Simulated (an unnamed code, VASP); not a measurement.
SnBiO2 in VASP and in the unnamed code

```xyz
4
Lattice="3.2749 0.0000 0.0000 0.0000 5.8955 0.0000 0.0000 0.0000 4.0709" Properties=species:S:1:pos:R:3 pbc="T T T"
Sn    1.6374    2.9477    2.4648
Bi    0.0000    0.0000    0.1986
O     0.0000    4.3177    1.7215
O     0.0000    1.5777    1.7215
```

Change from the starting cell: the structure that the rattled cell fell into.

Alike in both runs: task single point; functional PBE; k mesh 6 × 4 × 4; occupations gaussian, width 0.1 eV; no spin polarisation.

|  | VASP | unnamed code |
| --- | --- | --- |
| version | VASP 6.6.1 | unnamed code |
| potentials or method | VASP PAW PBE potentials, release 64 (Sn_d, Bi_d, O), cutoff 520 eV | scalar-relativistic, plane waves, PAW |
| valence electrons in the cell | 41 | 41 |

The unnamed code gave:

- gap on the k mesh at the Fermi level (eV): none
- pressure (GPa): 0.0
- traceless stress, the component that is largest in VASP (GPa): -0.07
- rms of the force components (eV/Å): 0.008

**Question.** What did VASP give for the same quantities?

**Answer.** gap on the k mesh at the Fermi level (eV): none; pressure (GPa): 0.1; traceless stress, the component that is largest in VASP (GPa): -0.13; rms of the force components (eV/Å): 0.029.

Atom by atom the forces differ by 0.021 eV/Å (rms over components). A gap of «none» marks a metal or a gap that the smearing closes. With one functional, cell and mesh, what is left measures potentials, basis and numerics.

The k mesh is coarse, so the values compare programs but aren't converged. Neither program's run includes spin-orbit coupling.

How long it took:

- unnamed code: 3.2 s of wall time on 1 thread of an Intel Xeon 6975P-C (Granite Rapids), started by `dft run input.yaml --threads 1 --pin off --max-ram 2560MiB --backend cpu --events-out ev --progress --plain --runs-dir out`.

Each run was timed once on a host shared with other jobs, which can slow it. A time includes anything else that the run computed. The unnamed code was a development build. These times show the scale of the cost.
